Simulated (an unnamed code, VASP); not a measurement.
Be2H: VASP beside the unnamed code

```
CELL_PARAMETERS angstrom
3.84044 0.00000 0.00000
0.00000 3.84044 0.00000
0.00000 0.00000 3.09747
ATOMIC_POSITIONS crystal
Be 0.25000 0.75000 0.00000
Be 0.75000 0.25000 0.00000
Be 0.75000 0.75000 0.00000
Be 0.25000 0.25000 0.00000
H 0.50000 0.00000 0.39499
H 0.00000 0.50000 0.60501
```

Alike in both runs: task single point; functional PBE; k mesh 4 × 4 × 6; occupations gaussian, width 0.1 eV; no spin polarisation.

```csv
,VASP,unnamed code
version,VASP 6.6.1,unnamed code
potentials or method,"VASP PAW PBE potentials, release 64 (Be, H)","scalar-relativistic, plane waves, PAW"
plane-wave cutoff (eV),520,420
valence electrons in the cell,10,10
```

The unnamed code gave:

- gap on the k mesh at the Fermi level (eV): none
- pressure (GPa): 9.9
- traceless stress, the component that is largest in VASP (GPa): -11.74
- rms of the force components (eV/Å): 0.131

What did VASP give for the same quantities?

gap on the k mesh at the Fermi level (eV): none; pressure (GPa): 9.9; traceless stress, the component that is largest in VASP (GPa): -11.81; rms of the force components (eV/Å): 0.130.

Atom by atom the forces differ by 0.001 eV/Å (rms over components). A gap of «none» marks a metal or a gap that the smearing closes.

The k mesh is coarse, so the values compare programs but aren't converged.

How long it took:

- unnamed code: 1.8 s of wall time on 1 thread of an Arm Neoverse N1, started by `dft run input.yaml --threads 1 --pin off --max-ram 2560MiB --backend cpu --events-out ev --progress --plain --runs-dir out`.

Each time is that of a single run on a shared host, so it is rough. A run may also have computed things that aren't shown. The unnamed code was a development build.
